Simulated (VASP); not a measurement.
Crystal: InO2.

```
In O
1.0
     2.82091    0.00000    0.00000
    -1.41045    2.44298    0.00000
     0.00000    0.00000   10.97217
In O
2 4
Direct
  0.33333 0.66667 0.25000
  0.66667 0.33333 0.75000
  0.33333 0.66667 0.62750
  0.66667 0.33333 0.12750
  0.33333 0.66667 0.87250
  0.66667 0.33333 0.37250
```

```yaml
Program: VASP 6.6.1
Task: relaxation of cell and atoms
Functional: r2SCAN
Potentials_or_basis: VASP PAW PBE potentials, release 64 (In_d, O)
Cutoff: 660 eV
k_mesh: 6 × 6 × 2
Occupations: gaussian, width 0.1 eV
Spin: collinear spin, ferromagnetic start
Starting_moments: "[0.0, 0.0, 0.55, 0.55, 0.55, 0.55] μB"
```

At the start: pressure 29.8 GPa; volume 12.60 Å³/atom.

**Question.** Where does the relaxation end?

**Answer.** Over 21 steps the energy falls by 716.6 meV/atom and the volume is 13.95 Å³/atom (+10.7 %); space group P6_3/mmc (No. 194, to 0.1 Å) before and after; moment 2.00 μB per cell.

The path:
```csv
step,energy change (eV),largest force (eV/Å),pressure (GPa),volume (Å³)
1,0.0000,0.0203,29.80,75.61
2,-2.7111,2.8388,-13.47,103.34
3,-2.8544,2.7024,-8.86,97.47
4,-3.8440,0.5802,-7.80,98.29
5,-4.0280,0.7228,-8.65,98.32
6,-4.1197,0.8771,7.91,87.25
7,-4.2483,0.1098,-0.30,91.76
8,-4.2482,0.1293,-0.10,91.63
9,-4.2509,0.0938,-0.09,91.32
10,-4.2564,0.0092,-0.08,90.38
11,-4.2564,0.2024,0.03,88.51
12,-4.2583,0.1018,-0.02,89.47
13,-4.2594,0.1000,-0.02,89.36
14,-4.2628,0.0948,-0.01,89.02
15,-4.2694,0.0839,0.03,88.34
16,-4.2812,0.0597,0.15,86.99
17,-4.2965,0.0044,0.61,84.26
18,-4.2554,0.1020,2.85,78.75
19,-4.2969,0.0935,1.14,83.55
20,-4.2994,0.0559,-0.41,83.76
21,-4.2998,0.0156,0.01,83.70
```

Final structure:
```
CELL_PARAMETERS angstrom
3.28945 0.00000 0.00000
-1.64472 2.84874 0.00000
0.00000 0.00000 8.93251
ATOMIC_POSITIONS crystal
In 0.33333 0.66667 0.25000
In 0.66667 0.33333 0.75000
O 0.33333 0.66667 0.62555
O 0.66667 0.33333 0.12555
O 0.33333 0.66667 0.87445
O 0.66667 0.33333 0.37445
```

Caveat: the k points lie up to 0.37 Å⁻¹ apart in the final cell; a cell axis changed by over 15 % at a fixed basis, so the end point is rough; the PAW data sets were made with another functional, which shifts forces and pressure a little.

Timing: the r2SCAN cell relaxation behind this (6 atoms in its input) took 1.8 h on one MPI rank of Intel Xeon Platinum 8375C (Ice Lake). Command: `mpirun -np 1 vasp_std > vasp.out`. The host was shared with other jobs.
